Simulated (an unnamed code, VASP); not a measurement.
# Two plane-wave programs on Ga2BAs3

```
Ga B As
1.0
     3.02536    0.00000    0.00000
     0.00000    3.02536    0.00000
     0.00000    0.00000   12.28733
Ga B As
2 1 3
Direct
  0.00000 0.00000 0.32909
  0.00000 0.00000 0.67091
  0.00000 0.00000 0.00000
  0.50000 0.50000 0.09951
  0.50000 0.50000 0.50000
  0.50000 0.50000 0.90049
```

Change from the starting cell: species swapped into the Pr3MgAl2 type (P4/mmm, No. 123).

Alike in both runs: functional PBE; k mesh 12 × 12 × 4; occupations gaussian, width 0.1 eV; no spin polarisation.

The unnamed code relaxed the structure, and its values are those at the end. VASP's run is a single point on that final structure, the one shown.

```csv
,VASP,unnamed code
version,VASP 6.6.1,unnamed code
potentials or method,"VASP PAW PBE potentials, release 64 (Ga_d, B, As)","scalar-relativistic, plane waves, PAW"
plane-wave cutoff (eV),520,420
valence electrons in the cell,44,74
```

```tsv
	VASP	unnamed code	unnamed code less VASP
gap on the k mesh at the Fermi level (eV)	none	none	-
pressure (GPa)	0.2	0.0	-0.16
rms of the force components (eV/Å)	0.019	0.001	-0.0184
```

A gap of «none» marks a metal or a gap that the smearing closes. VASP's potentials hold 44 valence electrons a cell and the unnamed code's 74, so a difference there can come from the potentials and not from the codes.

Run times:

- unnamed code: 5.3 min of wall time on 1 thread of an Intel Xeon at 2.7 GHz, started by `dft run input.yaml --threads 1 --pin off --max-ram 2560MiB --backend cpu --events-out ev --progress --plain --runs-dir out`.

Each run was timed once on a host shared with other jobs, which can slow it. The unnamed code's time covers its whole relaxation, of 10 steps. The unnamed code was a development build. These times show the scale of the cost.
